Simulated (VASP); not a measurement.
# NiO2 (P4/mmm) in VASP: notebook

The runs below take NiO2 through single point, with PBE.

Everything below comes from runs of VASP 6.6.1. Logs are shortened: lines on timing, memory, paths and dates and some standing lists are left out, and cuts for length are marked.

**1. The cell of the first run**

It takes space group P4/mmm (No. 123, tetragonal). The conventional cell has a = 3.532 Å, b = 3.532 Å, c = 4.222 Å, α = 90.00°, β = 90.00°, γ = 90.00°. Ni (site symmetry 4/mmm) has 4 O at 1.77 Å within 2.3 Å. O (site symmetry mmm) has 2 Ni at 1.77 Å within 2.3 Å.

**2. Single point, PBE, collinear spin, ferromagnetic start**

Contents of INCAR:

```
PREC = Accurate
ENCUT = 520
EDIFF = 1E-6
ISMEAR = 0
SIGMA = 0.1
LREAL = F
LASPH = T
NELM = 150
ALGO = Normal
ISIF = 2
LWAVE = F
LCHARG = T
ISPIN = 2
MAGMOM = 1.01 0.62 0.62
LORBIT = 11
LMAXMIX = 4
GGA = PE
LELF = T
LVHAR = T
NBANDS = 22
```

Contents of KPOINTS:

```
Automatic mesh
0
Gamma
  14 14 12
```

Contents of POSCAR:

```
NiO2
1.0
    3.5319669366      0.0000000000      0.0000000000
    0.0000000000      3.5319669366      0.0000000000
    0.0000000000      0.0000000000      4.2216665083
Ni O
1 2
Direct
    0.0000000000      0.0000000000      0.0000000000
    0.5000000000      0.0000000000      0.0000000000
    0.0000000000      0.5000000000      0.0000000000
```

Potentials or basis: VASP PAW PBE potentials, release 64 (Ni, O).

On the command line:

```sh
> cat potpaw_PBE.64/Ni/POTCAR potpaw_PBE.64/O/POTCAR > POTCAR
> mpirun -np 1 vasp_std > vasp.out
```

OUTCAR:

```text
PREC = Accurate
   ENCUT = 520
   EDIFF = 1E-6
   ISMEAR = 0
   LREAL = F
   LASPH = T
   NELM = 150
   ISIF = 2
   ISPIN = 2
   LORBIT = 11
   GGA = PE

 ion  position               nearest neighbor table
   1  0.000  0.000  0.000-   2 1.77   3 1.77   3 1.77   2 1.77
   2  0.500  0.000  0.000-   1 1.77   1 1.77
   3  0.000  0.500  0.000-   1 1.77   1 1.77

  LATTYP: Found a simple tetragonal cell.
 ALAT       =     3.5319669366
 C/A-ratio  =     1.1952735074

  Lattice vectors:

 A1 = (   3.5319669366,   0.0000000000,   0.0000000000)
 A2 = (   0.0000000000,   3.5319669366,   0.0000000000)
 A3 = (   0.0000000000,   0.0000000000,   4.2216665083)

Analysis of symmetry for initial positions (statically):
=====================================================================
 Subroutine PRICEL returns:
 Original cell was already a primitive cell.

 Routine SETGRP: Setting up the symmetry group for a
 simple tetragonal supercell.

 Subroutine GETGRP returns: Found 16 space group operations
 (whereof 16 operations were pure point group operations)
 out of a pool of 16 trial point group operations.

The static configuration has the point symmetry D_4h.

Analysis of symmetry for dynamics (positions and initial velocities):
=====================================================================
 Subroutine PRICEL returns:
 Original cell was already a primitive cell.

 Routine SETGRP: Setting up the symmetry group for a
 simple tetragonal supercell.

 Subroutine GETGRP returns: Found 16 space group operations
 (whereof 16 operations were pure point group operations)
 out of a pool of 16 trial point group operations.

The dynamic configuration has the point symmetry D_4h.

Analysis of structural, dynamic, and magnetic symmetry:
=====================================================================
 Subroutine PRICEL returns:
 Original cell was already a primitive cell.

 Routine SETGRP: Setting up the symmetry group for a
 simple tetragonal supercell.

 Subroutine GETGRP returns: Found 16 space group operations
 (whereof 16 operations were pure point group operations)
 out of a pool of 16 trial point group operations.

The overall configuration has the point symmetry D_4h.

 Subroutine INISYM returns: Found 16 space group operations
 (whereof 16 operations are pure point group operations),
 and found     1 'primitive' translations

----------------------------------------------------------------------------------------

                                     Primitive cell

  volume of cell :      52.6644

  direct lattice vectors                    reciprocal lattice vectors
     3.531966937  0.000000000  0.000000000     0.283128358  0.000000000  0.000000000
     0.000000000  3.531966937  0.000000000     0.000000000  0.283128358  0.000000000
     0.000000000  0.000000000  4.221666508     0.000000000  0.000000000  0.236873282

  length of vectors
     3.531966937  3.531966937  4.221666508     0.283128358  0.283128358  0.236873282

  position of ions in fractional coordinates (direct lattice)
     0.000000000  0.000000000  0.000000000
     0.500000000  0.000000000  0.000000000
     0.000000000  0.500000000  0.000000000

  ion indices of the primitive-cell ions
   primitive index   ion index
                 1           1
                 2           2
                 3           3

----------------------------------------------------------------------------------------

 KPOINTS: Automatic mesh

Automatic generation of k-mesh.
 Grid dimensions read from file:
 generate k-points for:   14   14   12

 Generating k-lattice:

  Cartesian coordinates                     Fractional coordinates (reciprocal lattice)
     0.020223454  0.000000000  0.000000000     0.071428571  0.000000000  0.000000000
     0.000000000  0.020223454  0.000000000     0.000000000  0.071428571  0.000000000
     0.000000000  0.000000000  0.019739440     0.000000000  0.000000000  0.083333333

  Length of vectors
     0.020223454  0.020223454  0.019739440

  Shift w.r.t. Gamma in fractional coordinates (k-lattice)
     0.000000000  0.000000000  0.000000000

 Subroutine IBZKPT returns following result:
 ===========================================

 Found    252 irreducible k-points:

 Following reciprocal coordinates:
            Coordinates               Weight
  0.000000  0.000000  0.000000      1.000000
  0.071429  0.000000  0.000000      4.000000
  0.142857  0.000000  0.000000      4.000000
  0.214286  0.000000  0.000000      4.000000
  0.285714  0.000000  0.000000      4.000000
  0.357143  0.000000  0.000000      4.000000
[... 16 lines left out ...]
  0.285714  0.214286  0.000000      8.000000
  0.357143  0.214286  0.000000      8.000000
 [... further k-points ...]
   k-points           NKPTS =    252   k-points in BZ     NKDIM =    252   number of bands    NBANDS=     22
   number of dos      NEDOS =    301   number of ions     NIONS =      3
   total plane-waves  NPLWV =  25088
   dimension x,y,z NGX =    28 NGY =   28 NGZ =   32
   dimension x,y,z NGXF=    56 NGYF=   56 NGZF=   64
   ions per type =               1   2
   NGX,Y,Z   is equivalent  to a cutoff of  13.18, 13.18, 12.60 a.u.
   NGXF,Y,Z  is equivalent  to a cutoff of  26.36, 26.36, 25.20 a.u.
 SYSTEM =  unknown system
   PREC   = accura    normal or accurate (medium, high low for compatibility)
   ISTART =      0    job   : 0-new  1-cont  2-samecut
   ICHARG =      2    charge: 1-file 2-atom 10-const
   ISPIN  =      2    spin polarized calculation?
   LNONCOLLINEAR =      F non collinear calculations
   LSORBIT =      F    spin-orbit coupling
   LASPH  =      T    aspherical Exc in radial PAW
   ENCUT  =  520.0 eV  38.22 Ry    6.18 a.u.   6.57  6.57  7.85*2*pi/ulx,y,z
   NELM   =    150;   NELMIN=  2; NELMDL= -5     # of ELM steps
   EDIFF  = 0.1E-05   stopping-criterion for ELM
   LREAL  =      F    real-space projection
   EDIFFG = 0.1E-04   stopping-criterion for IOM
   NSW    =      0    number of steps for IOM
   IBRION =     -1    ionic relax: 0-MD 1-quasi-New 2-CG
   NFREE  =      0    steps in history (QN), initial steepest desc. (CG)
   ISIF   =      2    stress and relaxation
   ISYM   =      2    0-nonsym 1-usesym 2-fastsym
   POTIM  = 0.5000    time-step for ionic-motion
   TEBEG  =    0.0;   TEEND  =   0.0 temperature during run
   PSTRESS=    0.0 pullay stress
   NELECT =      22.0000    total number of electrons
   NUPDOWN=      -1.0000    fix difference up-down
   EMIN   =  10.00;   EMAX   =-10.00  energy-range for DOS
   EFERMI =   0.00;   METHOD = LEGACY
   ISMEAR =     0;   SIGMA  =   0.10  broadening in eV -4-tet -1-fermi 0-gaus
   EFERMI_NEDOS =   21; number of points for ismear=-14 and -15
   IALGO  =     38    algorithm
   IMIX   =      4    mixing-type and parameters
     AMIX     =   0.40;   BMIX     =  1.00
     AMIX_MAG =   1.60;   BMIX_MAG =  1.00
  volume/ion in A,a.u.               =      17.55       118.47
  Fermi-wavevector in a.u.,A,eV,Ry     =   1.223799  2.312644 20.377219  1.497683
  Thomas-Fermi vector in A             =   2.358897
   LORBIT       =     11    0 simple, 1 ext, 2 COOP (PROOUT), +10 PAW based schemes
   GGA     = PE    functional components
   LHFCALC =     F    Hartree Fock is set to
   AEXX    =    0.0000 exact exchange contribution
   IVDW    =     0    specifies the selected vdW correction
   LEPSILON=     F    determine dielectric tensor
   LRPA    =     F    only Hartree local field effects (RPA)
 spin polarized calculation
 Gauss-broadening in eV      SIGMA  =   0.10
  energy-cutoff  :      520.00
  volume of cell :       52.66
 maximum number of plane-waves:      1443
 NGX is ok and might be reduce to    28
   NGX = 13   NGY = 13   NGZ = 15

 number of electron      21.9999989 magnetization       2.3750559

 Free energy of the ion-electron system (eV)
  ---------------------------------------------------
  ext. energy  EPLUGINS =         0.00000000
  ---------------------------------------------------
  free energy    TOTEN  =       -15.83889683 eV

  energy without entropy =      -15.83026252  energy(sigma->0) =      -15.83457967

 E-fermi :  -0.6457     XC(G=0):  -7.8720

 val. band max:       -0.6460230463   @ k =   0.2857   0.0000   0.0000
 cond. band min:      -0.6392077575   @ k =   0.2857   0.0000   0.0833
 fundamental gap:      0.0068152888
 Fermi energy:        -0.6457370909

 spin component 1

 k-point     1 :       0.0000    0.0000    0.0000
  band No.  band energies     occupation
      1     -19.9151      1.00000
      2     -18.3945      1.00000
      3      -5.4307      1.00000
      4      -5.4307      1.00000
      5      -4.2640      1.00000
      6      -4.2477      1.00000
[... 14 lines left out ...]
     21      17.9976      0.00000
     22      17.9976      0.00000

 k-point     2 :       0.0714    0.0000    0.0000
  band No.  band energies     occupation
      1     -19.8876      1.00000
      2     -18.4003      1.00000
      3      -5.6116      1.00000
      4      -5.4373      1.00000
      5      -4.3346      1.00000
      6      -4.2793      1.00000
[... 14 lines left out ...]
     21      17.2623      0.00000
     22      18.0494      0.00000

 k-point     3 :       0.1429    0.0000    0.0000
  band No.  band energies     occupation
      1     -19.8077      1.00000
      2     -18.4180      1.00000
      3      -6.0632      1.00000
      4      -5.4570      1.00000
      5      -4.5075      1.00000
      6      -4.3590      1.00000
[... 14 lines left out ...]
     21      17.8196      0.00000
     22      18.2049      0.00000
[... 476 lines left out ...]
 k-point    23 :       0.2857    0.2143    0.0000
  band No.  band energies     occupation
      1     -19.3114      1.00000
      2     -18.5068      1.00000
      3      -7.1318      1.00000
      4      -6.5597      1.00000
      5      -5.7624      1.00000
      6      -4.9086      1.00000
[... 14 lines left out ...]
     21      17.6674      0.00000
     22      18.5993      0.00000

 k-point    24 :       0.3571    0.2143    0.0000
  band No.  band energies     occupation
      1     -19.1552      1.00000
      2     -18.5532      1.00000
      3      -7.5814      1.00000
      4      -6.5216      1.00000
      5      -6.0305      1.00000
      6      -5.0362      1.00000
[... 14 lines left out ...]
     21      17.7585      0.00000
     22      18.8563      0.00000

 [... further k-points ...]

 spin component 2

 k-point     1 :       0.0000    0.0000    0.0000
  band No.  band energies     occupation
      1     -18.8880      1.00000
      2     -17.2645      1.00000
      3      -4.7829      1.00000
      4      -4.7829      1.00000
      5      -3.2130      1.00000
      6      -2.9412      1.00000
[... 14 lines left out ...]
     21      18.2095      0.00000
     22      18.2095      0.00000

 k-point     2 :       0.0714    0.0000    0.0000
  band No.  band energies     occupation
      1     -18.8588      1.00000
      2     -17.2702      1.00000
      3      -4.9814      1.00000
      4      -4.7734      1.00000
      5      -3.2743      1.00000
      6      -3.0077      1.00000
[... 14 lines left out ...]
     21      17.4901      0.00000
     22      18.2605      0.00000

 k-point     3 :       0.1429    0.0000    0.0000
  band No.  band energies     occupation
      1     -18.7739      1.00000
      2     -17.2881      1.00000
      3      -5.4652      1.00000
      4      -4.7445      1.00000
      5      -3.4305      1.00000
      6      -3.1791      1.00000
[... 14 lines left out ...]
     21      18.0467      0.00000
     22      18.4136      0.00000
[... 476 lines left out ...]
 k-point    23 :       0.2857    0.2143    0.0000
  band No.  band energies     occupation
      1     -18.2437      1.00000
      2     -17.3767      1.00000
      3      -6.5762      1.00000
      4      -5.9487      1.00000
      5      -4.6205      1.00000
      6      -3.8118      1.00000
[... 14 lines left out ...]
     21      17.9181      0.00000
     22      18.9084      0.00000

 k-point    24 :       0.3571    0.2143    0.0000
  band No.  band energies     occupation
      1     -18.0762      1.00000
      2     -17.4242      1.00000
      3      -7.0515      1.00000
      4      -5.8961      1.00000
      5      -4.9038      1.00000
      6      -3.9345      1.00000
[... 14 lines left out ...]
     21      18.0806      0.00000
     22      19.1721      0.00000

 [... further k-points ...]
[... 5 lines left out ...]
  --------------------------------------------------------------------------------------
  -------------------------------------------------------------------------------------
  Total        0.2507110      0.2507110     -0.0247117      0.0000000     -0.0000000      0.0000000
  in kB        7.6272298      7.6272298     -0.7517896      0.0000000     -0.0000000      0.0000000
  external PRESSURE =       4.8342234 kB  Pullay stress =       0.0000000 kB

 VOLUME and BASIS-vectors are now :
 -----------------------------------------------------------------------------
  energy-cutoff  :      520.00
  volume of cell :       52.66
      direct lattice vectors                 reciprocal lattice vectors
     3.531966937  0.000000000  0.000000000     0.283128358  0.000000000  0.000000000
     0.000000000  3.531966937  0.000000000     0.000000000  0.283128358  0.000000000
     0.000000000  0.000000000  4.221666508     0.000000000  0.000000000  0.236873282

 POSITION                                       TOTAL-FORCE (eV/Angst)
 -----------------------------------------------------------------------------------
      0.00000      0.00000      0.00000         0.000000      0.000000      0.000000
      1.76598      0.00000      0.00000         0.000000      0.000000      0.000000
      0.00000      1.76598      0.00000         0.000000      0.000000      0.000000
 -----------------------------------------------------------------------------------
    total drift:                               -0.000000      0.000000     -0.000000

  FREE ENERGIE OF THE ION-ELECTRON SYSTEM (eV)
  ---------------------------------------------------
  free  energy   TOTEN  =       -15.8388968280 eV

  energy  without entropy=      -15.8302625213  energy(sigma->0) =      -15.83457967

 total charge

# of ion       s       p       d       tot
------------------------------------------
    1        0.501   0.738   8.227   9.467
    2        1.583   3.315   0.000   4.898
    3        1.583   3.315   0.000   4.898
--------------------------------------------------
tot          3.667   7.368   8.227  19.263

 magnetization (x)

# of ion       s       p       d       tot
------------------------------------------
    1       -0.009  -0.014   0.950   0.926
    2        0.011   0.596   0.000   0.607
    3        0.011   0.596   0.000   0.607
--------------------------------------------------
tot          0.013   1.179   0.950   2.141
```

It took 5.1 min on 1 thread of Intel Xeon Platinum 8488C (Sapphire Rapids), shared host; peak memory 0.5 GiB.

What came out:

| Property | Result |
| --- | --- |
| Free energy | -15.8389 eV |
| Pressure | 0.5 GPa |
| Net moment | 2.38 μB per cell |
| Site moments | Ni +0.93; O +0.61 μB |
| Valence electrons inside the program's atomic spheres | Ni 9.47; O 4.90 |

Caveat: a cell with one magnetic atom can't hold antiferromagnetic order, which such compounds often take; semilocal functionals often make such compounds metallic where correlation or magnetic order opens a gap, which also shifts bond lengths.

**3. Single point, PBE, collinear spin, ferromagnetic start**

This run uses another cell than the first one, of 18.48 Å³/atom, 1.053 times its volume.

Contents of INCAR:

```
PREC     = Accurate       # precision mode
ENCUT    = 520            # plane-wave cutoff, eV
EDIFF    = 1E-6           # SCF threshold, eV
ISMEAR   = 0              # smearing method
SIGMA    = 0.1            # smearing width, eV
LREAL    = F              # projectors in reciprocal space
LASPH    = T              # aspherical terms in the spheres
NELM     = 150            # most SCF steps
ALGO     = Normal         # electronic algorithm
ISIF     = 2              # what is computed and relaxed
LWAVE    = F              # write WAVECAR
LCHARG   = T              # write CHGCAR
ISPIN    = 2              # spin polarisation
MAGMOM   = 2 0 0          # initial moments
LORBIT   = 11             # projections on sites
LMAXMIX  = 4              # l up to which the mixer works
GGA      = PE             # functional
LELF     = T              # ELF
LVHAR    = T            
NBANDS   = 22             # bands
```

Contents of KPOINTS:

```
regular mesh
0
Gamma
  4 4 4
```

Contents of POSCAR:

```
NiO2
1.0
    3.8133694700      0.0000000000      0.0000000000
    0.0000000000      3.8133694700      0.0000000000
    0.0000000000      0.0000000000      3.8133694700
Ni O
1 2
Direct
    0.0000000000      0.0000000000      0.0000000000
    0.5000000000      0.0000000000      0.0000000000
    0.0000000000      0.5000000000      0.0000000000
```

Potentials or basis: VASP PAW PBE potentials, release 64 (Ni, O).

On the command line:

```sh
> cat potpaw_PBE.64/Ni/POTCAR potpaw_PBE.64/O/POTCAR > POTCAR
> mpirun -np 1 vasp_std > vasp.out
```

Run time: 34 s. Hardware: 1 thread of Intel Xeon Platinum 8488C (Sapphire Rapids), shared host; peak memory 0.19 GiB.

Results (log left out):

```
Free energy                                           : -15.2671 eV
Pressure                                              : -12.6 GPa
Net moment                                            : 2.87 μB per cell
Site moments                                          : Ni +1.17; O +0.70 μB
Valence electrons inside the program's atomic spheres : Ni 8.97; O 4.80
```

Stress tensor (GPa, compression positive):
```
-18.90   0.00   0.00
  0.00 -18.90   0.00
  0.00   0.00  -0.05
```

Levels at points of the mesh, in eV from the Fermi level:
Spin up:
```tsv
k point	band 8	band 9	band 10	band 11	band 12	band 13	band 14	band 15	band 16	band 17
(0.00, 0.00, 0.00)	-2.48	-2.22	-2.05	-1.79	-1.70	-1.70	3.90	10.03	12.48	13.83
(0.50, 0.00, 0.00)	-2.47	-2.33	-2.02	-1.11	-0.75	-0.47	6.63	7.99	11.59	14.26
(0.00, 0.00, 0.50)	-2.53	-2.22	-2.00	-1.73	-1.68	-1.68	6.28	7.05	12.45	13.52
(0.50, 0.50, 0.00)	-1.74	-1.32	-1.09	-0.74	-0.74	2.12	8.49	9.54	9.54	10.57
(0.00, 0.50, 0.50)	-2.61	-2.52	-1.80	-1.10	-0.87	-0.20	6.30	9.39	9.91	12.45
(0.50, 0.50, 0.50)	-1.30	-1.29	-1.08	-0.85	-0.85	2.12	5.80	10.11	11.92	12.22
```
Spin down:
| k point | band 7 | band 8 | band 9 | band 10 | band 11 | band 12 | band 13 | band 14 |
| --- | --- | --- | --- | --- | --- | --- | --- | --- |
| (0.00, 0.00, 0.00) | -1.32 | -1.07 | -1.07 | -0.83 | -0.27 | -0.07 | -0.07 | 4.29 |
| (0.50, 0.00, 0.00) | -1.24 | -1.06 | -1.01 | -0.91 | 0.65 | 0.69 | 0.84 | 7.04 |
| (0.00, 0.00, 0.50) | -1.13 | -1.13 | -0.92 | -0.83 | -0.52 | -0.05 | -0.05 | 6.83 |
| (0.50, 0.50, 0.00) | -2.35 | -1.03 | 0.33 | 0.86 | 0.86 | 0.91 | 3.28 | 8.82 |
| (0.00, 0.50, 0.50) | -1.52 | -1.12 | -0.90 | -0.90 | 0.69 | 0.71 | 0.91 | 6.60 |
| (0.50, 0.50, 0.50) | -2.65 | -0.54 | 0.37 | 0.72 | 0.72 | 0.92 | 3.28 | 5.82 |

Caveat: the k points lie up to 0.41 Å⁻¹ apart; a cell with one magnetic atom can't hold antiferromagnetic order, which such compounds often take; semilocal functionals often make such compounds metallic where correlation or magnetic order opens a gap, which also shifts bond lengths.
